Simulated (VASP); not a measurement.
# GdMn3 (Pm-3m) in VASP: single point with PBE+U

Aim: the single point of GdMn3 with PBE+U.

Everything below comes from runs of VASP 6.6.1. Logs are shortened: lines on timing, memory, paths and dates and some standing lists are left out, and cuts for length are marked.

**1. The cell of the first run**

Symmetry: Pm-3m, No. 221, cubic system. The conventional cell has a = 4.075 Å, b = 4.075 Å, c = 4.075 Å, α = 90.00°, β = 90.00°, γ = 90.00°. Gd (site symmetry m-3m) has 12 Mn at 2.88 Å within 3.8 Å. Mn (site symmetry 4/mmm) has 8 Mn at 2.88 Å and 4 Gd at 2.88 Å within 3.8 Å. Within 3.8 Å of Mn (site symmetry 4/mmm) lie 4 Gd at 2.88 Å and 8 Mn at 2.88 Å.

**2. Single point, PBE+U, collinear spin, ferrimagnetic start**

File INCAR:

```
SYSTEM = GdMn3
ALGO = Normal
EDIFF = 1E-6
ENCUT = 600
GGA = PE
GGA_COMPAT = .FALSE.
ISIF = 2
ISMEAR = -1
ISPIN = 2
KPAR = 4
LASPH = .TRUE.
LCHARG = .TRUE.
LDAU = .TRUE.
LDAUJ = 0 0
LDAUL = 3 2
LDAUPRINT = 1
LDAUTYPE = 2
LDAUU = 4.44 1.78
LMAXMIX = 6
LORBIT = 11
LREAL = .FALSE.
LVHAR = .TRUE.
LWAVE = .FALSE.
MAGMOM = -8.12 -8.12 3.88 3.88 3.88 3.88 3.88 3.88
NBANDS = 71
NELM = 200
PREC = Accurate
SIGMA = 0.1
```

File KPOINTS:

```
k-points
0
G
  4 6 4
  0 0 0
```

File POSCAR:

```
GdMn3
1.0
   -4.0748103000      0.0000000000     -4.0748103000
    0.0000000000     -4.0748103000      0.0000000000
   -4.0748103000      0.0000000000      4.0748103000
Gd Mn
2 6
Direct
    0.0000000000      0.0000000000      0.0000000000
    0.5000000000      0.0000000000      0.5000000000
    0.7500000000      0.5000000000      0.2500000000
    0.2500000000      0.5000000000      0.7500000000
    0.0000000000      0.0000000000      0.5000000000
    0.5000000000      0.0000000000      0.0000000000
    0.7500000000      0.5000000000      0.7500000000
    0.2500000000      0.5000000000      0.2500000000
```

Potentials or basis: VASP PAW PBE potentials, release 64 (Gd, Mn_pv).

The run is started by

```bash
cat potpaw_PBE.64/Gd/POTCAR potpaw_PBE.64/Mn_pv/POTCAR > POTCAR
mpirun -np 4 vasp_std > vasp.out
```

OUTCAR:

```text
SYSTEM = GdMn3
   EDIFF = 1E-6
   ENCUT = 600
   GGA = PE
   ISIF = 2
   ISMEAR = -1
   ISPIN = 2
   LASPH = .TRUE.
   LORBIT = 11
   LREAL = .FALSE.
   NELM = 200
   PREC = Accurate

 ion  position               nearest neighbor table
   1  0.000  0.000  0.000-   3 2.88   4 2.88   5 2.88   6 2.88   7 2.88   8 2.88   5 2.88   3 2.88
                             4 2.88   7 2.88   8 2.88   6 2.88
   2  0.500  0.000  0.500-   3 2.88   4 2.88   5 2.88   6 2.88   7 2.88   8 2.88   6 2.88   3 2.88
                             4 2.88   7 2.88   8 2.88   5 2.88
   3  0.750  0.500  0.250-   1 2.88   2 2.88   5 2.88   6 2.88   7 2.88   8 2.88   7 2.88   1 2.88
                             2 2.88   5 2.88   6 2.88   8 2.88
   4  0.250  0.500  0.750-   1 2.88   2 2.88   5 2.88   6 2.88   7 2.88   8 2.88   8 2.88   1 2.88
                             2 2.88   5 2.88   6 2.88   7 2.88
   5  0.000  0.000  0.500-   1 2.88   2 2.88   3 2.88   4 2.88   7 2.88   8 2.88   1 2.88   3 2.88
                             4 2.88   7 2.88   8 2.88   2 2.88
   6  0.500  0.000  0.000-   1 2.88   2 2.88   3 2.88   4 2.88   7 2.88   8 2.88   2 2.88   3 2.88
                             4 2.88   7 2.88   8 2.88   1 2.88
   7  0.750  0.500  0.750-   1 2.88   2 2.88   3 2.88   4 2.88   5 2.88   6 2.88   3 2.88   1 2.88
                             2 2.88   5 2.88   6 2.88   4 2.88
   8  0.250  0.500  0.250-   1 2.88   2 2.88   3 2.88   4 2.88   5 2.88   6 2.88   4 2.88   1 2.88
                             2 2.88   5 2.88   6 2.88   3 2.88

  LATTYP: Found a simple tetragonal cell.
 ALAT       =     5.7626519904
 C/A-ratio  =     0.7071067812

  Lattice vectors:

 A1 = (   4.0748103000,   0.0000000000,   4.0748103000)
 A2 = (  -4.0748103000,   0.0000000000,   4.0748103000)
 A3 = (   0.0000000000,  -4.0748103000,   0.0000000000)

Analysis of symmetry for initial positions (statically):
=====================================================================
 Subroutine PRICEL returns following result:

  LATTYP: Found a simple cubic cell.
 ALAT       =     4.0748103000
[... 12 lines left out ...]
 Subroutine GETGRP returns: Found 16 space group operations
 (whereof 16 operations were pure point group operations)
 out of a pool of 16 trial point group operations.

The static configuration has the point symmetry D_4h.

Analysis of symmetry for dynamics (positions and initial velocities):
=====================================================================
 Subroutine PRICEL returns following result:

  LATTYP: Found a simple cubic cell.
 ALAT       =     4.0748103000
[... 12 lines left out ...]
 Subroutine GETGRP returns: Found 16 space group operations
 (whereof 16 operations were pure point group operations)
 out of a pool of 16 trial point group operations.

The dynamic configuration has the point symmetry D_4h.

Analysis of structural, dynamic, and magnetic symmetry:
=====================================================================
 Subroutine PRICEL returns following result:

  LATTYP: Found a simple cubic cell.
 ALAT       =     4.0748103000
[... 12 lines left out ...]
 Subroutine GETGRP returns: Found 16 space group operations
 (whereof 16 operations were pure point group operations)
 out of a pool of 16 trial point group operations.

The overall configuration has the point symmetry D_4h.

 Subroutine INISYM returns: Found 16 space group operations
 (whereof 16 operations are pure point group operations),
 and found     2 'primitive' translations

----------------------------------------------------------------------------------------

                                     Primitive cell

  volume of cell :      67.6585

  direct lattice vectors                    reciprocal lattice vectors
     0.000000000  0.000000000 -4.074810300     0.000000000  0.000000000 -0.245410197
     0.000000000 -4.074810300  0.000000000     0.000000000 -0.245410197  0.000000000
    -4.074810300  0.000000000  0.000000000    -0.245410197  0.000000000  0.000000000

  length of vectors
     4.074810300  4.074810300  4.074810300     0.245410197  0.245410197  0.245410197

  position of ions in fractional coordinates (direct lattice)
[... 111 lines left out ...]
   GGA     = PE    functional components
   LHFCALC =     F    Hartree Fock is set to
   AEXX    =    0.0000 exact exchange contribution
   IVDW    =     0    specifies the selected vdW correction
   LEPSILON=     F    determine dielectric tensor
   LRPA    =     F    only Hartree local field effects (RPA)
 spin polarized calculation
  energy-cutoff  :      600.00
  volume of cell :      135.32
 maximum number of plane-waves:      4535
 NGX is ok and might be reduce to    48

atom =   1  type =  1  l = 3

 onsite density matrix

spin component  1
[... 264 lines left out ...]
  o =  0.0860  v =  0.0000  0.0000  0.0000  0.0000  0.0000  0.0000  0.0000  1.0000 -0.0000 -0.0067      0.0000  0.0000  0.0000  0.0000  0.0000  0.0000  0.0000  0.0000  0.0000  0.0000
  o =  0.1210  v =  0.0000  0.0000  0.0000  0.0000  0.0000  1.0000 -0.0000 -0.0000 -0.0000  0.0000      0.0000  0.0000  0.0000  0.0000  0.0000  0.0000  0.0000  0.0000  0.0000  0.0000
  o =  0.1445  v =  0.0000  0.0000  0.0000  0.0000  0.0000 -0.0000 -0.0000  0.0067  0.0000  1.0000      0.0000  0.0000  0.0000  0.0000  0.0000  0.0000  0.0000  0.0000  0.0000  0.0000
  o =  0.1940  v =  0.0000  0.0000  0.0000  0.0000  0.0000 -0.0000 -1.0000  0.0000  0.0000 -0.0000      0.0000  0.0000  0.0000  0.0000  0.0000  0.0000  0.0000  0.0000  0.0000  0.0000
  o =  0.1950  v =  0.0000  0.0000  0.0000  0.0000  0.0000 -0.0000 -0.0000 -0.0000 -1.0000  0.0000      0.0000  0.0000  0.0000  0.0000  0.0000  0.0000  0.0000  0.0000  0.0000  0.0000
  o =  0.8290  v =  0.0000  0.0000  0.0000  1.0000 -0.0000  0.0000  0.0000  0.0000  0.0000  0.0000      0.0000  0.0000  0.0000  0.0000  0.0000  0.0000  0.0000  0.0000  0.0000  0.0000
  o =  0.8303  v =  0.0000  1.0000  0.0000 -0.0000  0.0000  0.0000  0.0000  0.0000  0.0000  0.0000      0.0000  0.0000  0.0000  0.0000  0.0000  0.0000  0.0000  0.0000  0.0000  0.0000
  o =  0.8420  v =  0.0000 -0.0000  0.0114  0.0000  0.9999  0.0000  0.0000  0.0000  0.0000  0.0000      0.0000  0.0000  0.0000  0.0000  0.0000  0.0000  0.0000  0.0000  0.0000  0.0000
  o =  0.8881  v =  1.0000  0.0000  0.0000  0.0000  0.0000  0.0000  0.0000  0.0000  0.0000  0.0000      0.0000  0.0000  0.0000  0.0000  0.0000  0.0000  0.0000  0.0000  0.0000  0.0000
  o =  0.8936  v =  0.0000  0.0000 -0.9999  0.0000  0.0114  0.0000  0.0000  0.0000  0.0000  0.0000      0.0000  0.0000  0.0000  0.0000  0.0000  0.0000  0.0000  0.0000  0.0000  0.0000

 number of electron     114.0000000 magnetization       5.5318200

 Free energy of the ion-electron system (eV)
  ---------------------------------------------------
  ext. energy  EPLUGINS =         0.00000000
  ---------------------------------------------------
  free energy    TOTEN  =       -66.96855367 eV

  energy without entropy =      -66.80807607  energy(sigma->0) =      -66.88831487

 E-fermi :   6.6253     XC(G=0): -11.9180

 val. band max:        6.5345195016   @ k =   0.0000   0.1667   0.0000
 cond. band min:       6.6311778579   @ k =   0.5000   0.3333   0.2500
 fundamental gap:      0.0966583563
 Fermi energy:         6.6252651322

 spin component 1

 k-point     1 :       0.0000    0.0000    0.0000
  band No.  band energies     occupation
      1     -43.2199      1.00000
      2     -43.1989      1.00000
      3     -43.1989      1.00000
      4     -43.1981      1.00000
      5     -43.1781      1.00000
      6     -43.1781      1.00000
[... 1717 lines left out ...]
     68       9.1678      0.00000
     69      10.0221      0.00000
 Fermi energy:         6.6252651322

 spin component 2

 k-point     1 :       0.0000    0.0000    0.0000
  band No.  band energies     occupation
      1     -39.4841      1.00000
      2     -39.4484      1.00000
      3     -39.4468      1.00000
      4     -39.4468      1.00000
      5     -39.4161      1.00000
      6     -39.4161      1.00000
[... 1717 lines left out ...]
     68       8.6460      0.00000
     69       8.6486      0.00000
 [bands above 69 left out]

------------------------ aborting loop because EDIFF is reached ----------------------------------------

  FORCE on cell =-STRESS in cart. coord.  units (eV):
  Direction    XX          YY          ZZ          XY          YZ          ZX
  --------------------------------------------------------------------------------------
  -------------------------------------------------------------------------------------
  Total        6.7964889      6.5293735      6.7964889      0.0000000     -0.0000000      0.0000000
  in kB       80.4716703     77.3089751     80.4716703      0.0000000     -0.0000000      0.0000000
  external PRESSURE =      79.4174386 kB  Pullay stress =       0.0000000 kB

 VOLUME and BASIS-vectors are now :
 -----------------------------------------------------------------------------
  energy-cutoff  :      600.00
  volume of cell :      135.32
      direct lattice vectors                 reciprocal lattice vectors
    -4.074810300  0.000000000 -4.074810300    -0.122705099  0.000000000 -0.122705099
     0.000000000 -4.074810300  0.000000000     0.000000000 -0.245410197  0.000000000
    -4.074810300  0.000000000  4.074810300    -0.122705099  0.000000000  0.122705099

 POSITION                                       TOTAL-FORCE (eV/Angst)
 -----------------------------------------------------------------------------------
      0.00000      0.00000      0.00000        -0.000000     -0.000000      0.000000
     -4.07481      0.00000      0.00000        -0.000000     -0.000000     -0.000000
     -4.07481     -2.03741     -2.03741         0.000000      0.000000      0.000000
     -4.07481     -2.03741      2.03741        -0.000000      0.000000     -0.000000
     -2.03741      0.00000      2.03741         0.000000     -0.000000     -0.000000
     -2.03741      0.00000     -2.03741         0.000000     -0.000000      0.000000
     -6.11222     -2.03741      0.00000         0.000000      0.000000     -0.000000
     -2.03741     -2.03741      0.00000         0.000000      0.000000     -0.000000
 -----------------------------------------------------------------------------------
    total drift:                               -0.000000     -0.000000      0.000000

  FREE ENERGIE OF THE ION-ELECTRON SYSTEM (eV)
  ---------------------------------------------------
  free  energy   TOTEN  =       -66.9685536729 eV

  energy  without entropy=      -66.8080760746  energy(sigma->0) =      -66.88831487

 total charge

# of ion       s       p       d       f       tot
--------------------------------------------------
    1        2.088   5.573   0.817   6.937  15.414
    2        2.088   5.573   0.817   6.937  15.414
    3        0.345   6.217   5.001   0.000  11.563
    4        0.345   6.217   5.001   0.000  11.563
    5        0.345   6.217   5.001   0.000  11.563
    6        0.345   6.217   5.001   0.000  11.563
    7        0.345   6.217   5.001   0.000  11.563
    8        0.345   6.217   5.001   0.000  11.563
--------------------------------------------------
tot          6.245  48.449  31.639  13.874 100.207

 magnetization (x)

# of ion       s       p       d       f       tot
--------------------------------------------------
    1       -0.021   0.079  -0.396  -6.870  -7.208
    2       -0.021   0.079  -0.396  -6.870  -7.208
    3       -0.004  -0.025   3.535   0.000   3.506
    4       -0.004  -0.025   3.535   0.000   3.506
    5       -0.003  -0.025   3.539   0.000   3.510
    6       -0.003  -0.025   3.539   0.000   3.510
    7       -0.004  -0.025   3.535   0.000   3.506
    8       -0.004  -0.025   3.535   0.000   3.506
--------------------------------------------------
tot         -0.066   0.009  20.426 -13.740   6.628
```

Run time: 5.8 min. Hardware: 4 MPI ranks of Intel Xeon Platinum 8488C (Sapphire Rapids), shared host; peak memory 0.63 GiB.

Results:

```
Free energy                                           : -66.9686 eV
Pressure                                              : 7.9 GPa
Net moment                                            : 5.53 μB per cell
Site moments                                          : Gd -7.21; Mn +3.51 μB
Valence electrons inside the program's atomic spheres : Gd 15.41; Mn 11.56
```

Levels at points of the mesh, in eV from the Fermi level:
Spin up:
| k point | band 57 | band 58 | band 59 | band 60 | band 61 | band 62 | band 63 | band 64 |
| --- | --- | --- | --- | --- | --- | --- | --- | --- |
| (0.00, 0.00, 0.00) | -1.43 | -1.43 | -1.42 | 0.44 | 0.44 | 2.04 | 2.04 | 2.04 |
| (0.50, 0.00, 0.00) | -1.70 | -1.70 | -0.74 | -0.74 | 0.55 | 0.55 | 1.94 | 1.94 |
| (0.00, 0.50, 0.00) | -1.66 | -1.42 | -1.06 | 1.01 | 1.01 | 1.01 | 1.29 | 1.29 |
| (0.50, 0.50, 0.00) | -1.71 | -1.71 | -1.43 | -1.43 | 1.09 | 1.09 | 1.39 | 1.39 |
| (0.50, 0.00, 0.50) | -2.14 | -2.14 | -1.43 | -1.43 | 1.47 | 1.47 | 1.47 | 1.47 |
| (0.50, 0.50, 0.50) | -2.18 | -2.18 | -1.51 | -1.51 | 0.44 | 0.44 | 0.44 | 0.44 |
Spin down:
| k point | band 50 | band 51 | band 52 | band 53 | band 54 | band 55 | band 56 | band 57 | band 58 | band 59 |
| --- | --- | --- | --- | --- | --- | --- | --- | --- | --- | --- |
| (0.00, 0.00, 0.00) | -1.40 | -1.30 | -0.55 | -0.55 | -0.19 | 0.29 | 0.35 | 0.35 | 0.55 | 0.88 |
| (0.50, 0.00, 0.00) | -1.03 | -0.93 | -0.93 | -0.79 | -0.79 | 0.40 | 0.40 | 0.47 | 0.47 | 0.98 |
| (0.00, 0.50, 0.00) | -0.59 | -0.54 | -0.32 | -0.10 | 0.32 | 0.32 | 0.89 | 0.89 | 0.89 | 1.06 |
| (0.50, 0.50, 0.00) | -1.03 | -0.42 | -0.42 | -0.14 | -0.14 | 0.33 | 0.33 | 0.38 | 0.38 | 0.75 |
| (0.50, 0.00, 0.50) | -0.77 | -0.55 | -0.55 | -0.32 | -0.32 | -0.10 | -0.10 | 0.32 | 0.32 | 0.32 |
| (0.50, 0.50, 0.50) | -0.55 | -0.55 | -0.55 | -0.20 | -0.20 | 0.28 | 0.28 | 0.35 | 0.35 | 0.35 |

Eigenvalues of the final occupation matrices:
```tsv
site	spin	trace	eigenvalues
site 1 f	1	0.03	0.00 0.00 0.00 0.01 0.01 0.01 0.01
site 1 f	2	6.91	0.99 0.99 0.99 0.99 0.99 0.99 0.99
site 2 f	1	0.03	0.00 0.00 0.00 0.01 0.01 0.01 0.01
site 2 f	2	6.91	0.99 0.99 0.99 0.99 0.99 0.99 0.99
site 3 d	1	4.28	0.83 0.83 0.84 0.89 0.89
site 3 d	2	0.74	0.09 0.12 0.14 0.19 0.20
site 4 d	1	4.28	0.83 0.83 0.84 0.89 0.89
site 4 d	2	0.74	0.09 0.12 0.14 0.19 0.20
site 5 d	1	4.28	0.83 0.83 0.84 0.89 0.89
site 5 d	2	0.74	0.09 0.12 0.14 0.20 0.20
site 6 d	1	4.28	0.83 0.83 0.84 0.89 0.89
site 6 d	2	0.74	0.09 0.12 0.14 0.20 0.20
```

Caveat: the cell stands under pressure; spin-orbit coupling is left out, which moves the levels of the heavy elements. The state reached can hang on the start; a lower one may exist.
